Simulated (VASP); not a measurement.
# AlAs (F-43m) in VASP: vibrations by perturbation theory with PBEsol

Aim: the vibrations by perturbation theory of AlAs with PBEsol.

All numbers are computed with VASP 6.6.1; they aren't measurements. Logs are shortened: lines on timing, memory, paths and dates and some standing lists are left out, and cuts for length are marked.

**1. The cell of the first run**

The structure is cubic, space group F-43m (No. 216). The conventional cell has a = 5.661 Å, b = 5.661 Å, c = 5.661 Å, α = 90.00°, β = 90.00°, γ = 90.00°. As (site symmetry -43m) has 4 Al at 2.45 Å within 3.2 Å. Al (site symmetry -43m) has 4 As at 2.45 Å within 3.2 Å.

**2. Vibrations by perturbation theory, PBEsol**

INCAR

```
SYSTEM = AlAs
ALGO = Normal
EDIFF = 1E-8
ENCUT = 500
GGA = PS
GGA_COMPAT = .False.
IBRION = 8
ISIF = 2
ISMEAR = -1
LASPH = .True.
LCHARG = .True.
LREAL = .False.
LWAVE = .False.
NBANDS = 11
NELM = 120
NSW = 1
PREC = Accurate
SIGMA = 0.05
```

KPOINTS

```
k-points
0
Gamma
  6 6 6
  0 0 0
```

POSCAR

```
AlAs
1.0
    0.0000000000      2.8304000000      2.8304000000
    2.8304000000      0.0000000000      2.8304000000
    2.8304000000      2.8304000000      0.0000000000
As Al
1 1
Direct
    0.7500000000      0.7500000000      0.7500000000
    0.0000000000      0.0000000000      0.0000000000
```

Potentials or basis: VASP PAW PBE potentials, release 64 (As, Al).

Run with:

```console
> cat potpaw_PBE.64/As/POTCAR potpaw_PBE.64/Al/POTCAR > POTCAR
> mpirun -np 1 vasp_std > vasp.out
```

OUTCAR:

```text
SYSTEM = AlAs
   EDIFF = 1E-8
   ENCUT = 500
   GGA = PS
   IBRION = 8
   ISIF = 2
   ISMEAR = -1
   LASPH = .True.
   LREAL = .False.
   NELM = 120
   NSW = 1
   PREC = Accurate

 ion  position               nearest neighbor table
   1  0.750  0.750  0.750-   2 2.45   2 2.45   2 2.45   2 2.45
   2  0.000  0.000  0.000-   1 2.45   1 2.45   1 2.45   1 2.45

  LATTYP: Found a face centered cubic cell.
 ALAT       =     5.6608000000

  Lattice vectors:

 A1 = (   0.0000000000,   2.8304000000,   2.8304000000)
 A2 = (   2.8304000000,   0.0000000000,   2.8304000000)
 A3 = (   2.8304000000,   2.8304000000,   0.0000000000)

Analysis of symmetry for initial positions (statically):
=====================================================================
 Subroutine PRICEL returns:
 Original cell was already a primitive cell.

 Routine SETGRP: Setting up the symmetry group for a
 face centered cubic supercell.

 Subroutine GETGRP returns: Found 24 space group operations
 (whereof 24 operations were pure point group operations)
 out of a pool of 48 trial point group operations.

The static configuration has the point symmetry T_d .

Analysis of symmetry for dynamics (positions and initial velocities):
=====================================================================
 Subroutine PRICEL returns:
 Original cell was already a primitive cell.

 Routine SETGRP: Setting up the symmetry group for a
 face centered cubic supercell.

 Subroutine GETGRP returns: Found 24 space group operations
 (whereof 24 operations were pure point group operations)
 out of a pool of 48 trial point group operations.

The dynamic configuration has the point symmetry T_d .

 Subroutine INISYM returns: Found 24 space group operations
 (whereof 24 operations are pure point group operations),
 and found     1 'primitive' translations

----------------------------------------------------------------------------------------

                                     Primitive cell

  volume of cell :      45.3496

  direct lattice vectors                    reciprocal lattice vectors
     0.000000000  2.830400000  2.830400000    -0.176653477  0.176653477  0.176653477
     2.830400000  0.000000000  2.830400000     0.176653477 -0.176653477  0.176653477
     2.830400000  2.830400000  0.000000000     0.176653477  0.176653477 -0.176653477

  length of vectors
     4.002790067  4.002790067  4.002790067     0.305972797  0.305972797  0.305972797

  position of ions in fractional coordinates (direct lattice)
     0.750000000  0.750000000  0.750000000
     0.000000000  0.000000000  0.000000000

  ion indices of the primitive-cell ions
   primitive index   ion index
                 1           1
                 2           2

----------------------------------------------------------------------------------------

 KPOINTS: k-points

Automatic generation of k-mesh.
 Grid dimensions read from file:
 generate k-points for:    6    6    6

 Generating k-lattice:

  Cartesian coordinates                     Fractional coordinates (reciprocal lattice)
    -0.029442246  0.029442246  0.029442246     0.166666667  0.000000000  0.000000000
     0.029442246 -0.029442246  0.029442246     0.000000000  0.166666667  0.000000000
     0.029442246  0.029442246 -0.029442246     0.000000000  0.000000000  0.166666667

  Length of vectors
     0.050995466  0.050995466  0.050995466

  Shift w.r.t. Gamma in fractional coordinates (k-lattice)
[... 71 lines left out ...]
   IVDW    =     0    specifies the selected vdW correction
   LEPSILON=     F    determine dielectric tensor
   LRPA    =     F    only Hartree local field effects (RPA)
 non-spin polarized calculation
  energy-cutoff  :      500.00
  volume of cell :       45.35
 maximum number of plane-waves:      1167
 NGX is ok and might be reduce to    30
   NGX = 15   NGY = 15   NGZ = 15

--------------------------------------- Ionic step        1  -------------------------------------------

 number of electron       8.0000000 magnetization

 Free energy of the ion-electron system (eV)
  ---------------------------------------------------
  ext. energy  EPLUGINS =         0.00000000
  ---------------------------------------------------
  free energy    TOTEN  =       -10.05235343 eV

  energy without entropy =      -10.05235336  energy(sigma->0) =      -10.05235339

 E-fermi :   4.4658     XC(G=0):  -9.1933

 val. band max:        3.8076478429   @ k =   0.0000   0.0000   0.0000
 cond. band min:       5.1224102986   @ k =   0.5000   0.5000   0.0000
 fundamental gap:      1.3147624557
 Fermi energy:         4.4657722730

 k-point     1 :       0.0000    0.0000    0.0000
  band No.  band energies     occupation
      1      -8.0796      2.00000
      2       3.8076      2.00000
      3       3.8076      2.00000
      4       3.8076      2.00000
      5       5.7860      0.00000
      6       8.0665      0.00000
      7       8.0665      0.00000
      8       8.0665      0.00000
      9      12.5152      0.00000
     10      12.7944      0.00000
     11      12.7944      0.00000
[... 198 lines left out ...]
  band No.  band energies     occupation
      1      -6.0750      2.00000
      2      -1.3945      2.00000
      3       0.8376      2.00000
      4       1.0842      2.00000
      5       6.8812      0.00000
      6       7.8622      0.00000
      7      10.8669      0.00000
      8      11.5826      0.00000
      9      14.3343      0.00000
     10      16.0965      0.00000
     11      16.3021      0.00000

------------------------ aborting loop because EDIFF is reached ----------------------------------------

  FORCE on cell =-STRESS in cart. coord.  units (eV):
  Direction    XX          YY          ZZ          XY          YZ          ZX
  --------------------------------------------------------------------------------------
  -------------------------------------------------------------------------------------
  Total        0.2374155      0.2374155      0.2374155     -0.0000000     -0.0000000     -0.0000000
  in kB        8.3877644      8.3877644      8.3877644     -0.0000000     -0.0000000     -0.0000000
  external PRESSURE =       8.3877644 kB  Pullay stress =       0.0000000 kB

 VOLUME and BASIS-vectors are now :
 -----------------------------------------------------------------------------
  energy-cutoff  :      500.00
  volume of cell :       45.35
      direct lattice vectors                 reciprocal lattice vectors
     0.000000000  2.830400000  2.830400000    -0.176653477  0.176653477  0.176653477
     2.830400000  0.000000000  2.830400000     0.176653477 -0.176653477  0.176653477
     2.830400000  2.830400000  0.000000000     0.176653477  0.176653477 -0.176653477

 POSITION                                       TOTAL-FORCE (eV/Angst)
 -----------------------------------------------------------------------------------
      4.24560      4.24560      4.24560        -0.000000     -0.000000     -0.000000
      0.00000      0.00000      0.00000         0.000000      0.000000      0.000000
 -----------------------------------------------------------------------------------
    total drift:                               -0.000000     -0.000000     -0.000000

  FREE ENERGIE OF THE ION-ELECTRON SYSTEM (eV)
  ---------------------------------------------------
  free  energy   TOTEN  =       -10.0523534335 eV

  energy  without entropy=      -10.0523533552  energy(sigma->0) =      -10.05235339

[... ionic steps 2 to 3 ...]

--------------------------------------- Ionic step        4  -------------------------------------------

------------------------ aborting loop because EDIFF is reached ----------------------------------------

[... ionic steps 5 to 6 ...]

--------------------------------------- Ionic step        7  -------------------------------------------

 Free energy of the ion-electron system (eV)
  ---------------------------------------------------
  ---------------------------------------------------
  free energy    TOTEN  =        -0.00583680 eV

  energy without entropy =       -0.00583680

------------------------ aborting loop because EDIFF is reached ----------------------------------------

 INTERNAL STRAIN TENSOR  FOR ION    2  DIRECTION 1   (eV/Angst):
 -----------------------------------------------------------------------------
     0.01052  0.00000  0.00000
     0.00000 -0.00514 -7.96643
     0.00000 -7.96643 -0.00514

 INTERNAL STRAIN TENSOR FOR ION    2 for displacements in x,y,z  (eV/Angst):
          X           Y           Z          XY          YZ          ZX
  --------------------------------------------------------------------------------
  x     0.00000     0.00000     0.00000     0.00000    -7.96643     0.00000
  y     0.00000     0.00000     0.00000     0.00000     0.00000    -7.96643
  z     0.00000     0.00000     0.00000    -7.96643     0.00000     0.00000

 SECOND DERIVATIVES (NOT SYMMETRIZED)
 ------------------------------------
               1X          1Y          1Z          2X          2Y          2Z
  1X    -9.352961   -0.000000   -0.000000    9.352961    0.000000    0.000000
  1Y    -0.000000   -9.352961   -0.000000    0.000000    9.352961    0.000000
  1Z    -0.000000   -0.000000   -9.352961    0.000000    0.000000    9.352961
  2X     9.356625    0.000000    0.000000   -9.356625    0.000000    0.000000
  2Y     0.000000    9.356625    0.000000    0.000000   -9.356625    0.000000
  2Z     0.000000    0.000000    9.356625    0.000000    0.000000   -9.356625

 Eigenvectors and eigenvalues of the dynamical matrix
 ----------------------------------------------------

   1 f  =   10.736126 THz    67.457070 2PiTHz  358.118619 cm-1    44.401030 meV
             X         Y         Z           dx          dy          dz
      4.245600  4.245600  4.245600    -0.000000   -0.000000   -0.514485
      0.000000  0.000000  0.000000     0.000000    0.000000    0.857499
[... 21 lines left out ...]
   6 f/i=    0.000927 THz     0.005827 2PiTHz    0.030935 cm-1     0.003836 meV
             X         Y         Z           dx          dy          dz
      4.245600  4.245600  4.245600    -0.001638    0.216340    0.829759
      0.000000  0.000000  0.000000    -0.000983    0.129800    0.497841

--------------------------------------------------------------------------------------------------------

 ELASTIC MODULI CONTR FROM IONIC RELAXATION (kBar)
 Direction    XX          YY          ZZ          XY          YZ          ZX
 --------------------------------------------------------------------------------
 XX          -0.0000     -0.0000     -0.0000     -0.0000      0.0000      0.0000
 YY          -0.0000     -0.0000     -0.0000     -0.0000     -0.0000     -0.0000
 ZZ          -0.0000     -0.0000     -0.0000     -0.0000     -0.0000      0.0000
 XY          -0.0000     -0.0000     -0.0000   -242.2907     -0.0000      0.0000
 YZ           0.0000     -0.0000     -0.0000     -0.0000   -242.2907     -0.0000
 ZX           0.0000     -0.0000      0.0000      0.0000     -0.0000   -242.2907
 --------------------------------------------------------------------------------
```

Wall time 1.8 min (1 thread of AMD EPYC 7R43 (Zen 3), shared host); peak memory 0.18 GiB.

What came out:

| Quantity | Value |
| --- | --- |
| Highest phonon frequency at Γ, LO-TO splitting left out | 358 cm⁻¹ |

Phonon frequencies in cm⁻¹ (negative: imaginary):
| q point | frequencies |
| --- | --- |
| (0.000, 0.000, 0.000) | 0 0 0 358 358 358 |

Caveat: the PAW data sets were made with another functional, which shifts forces and pressure a little.
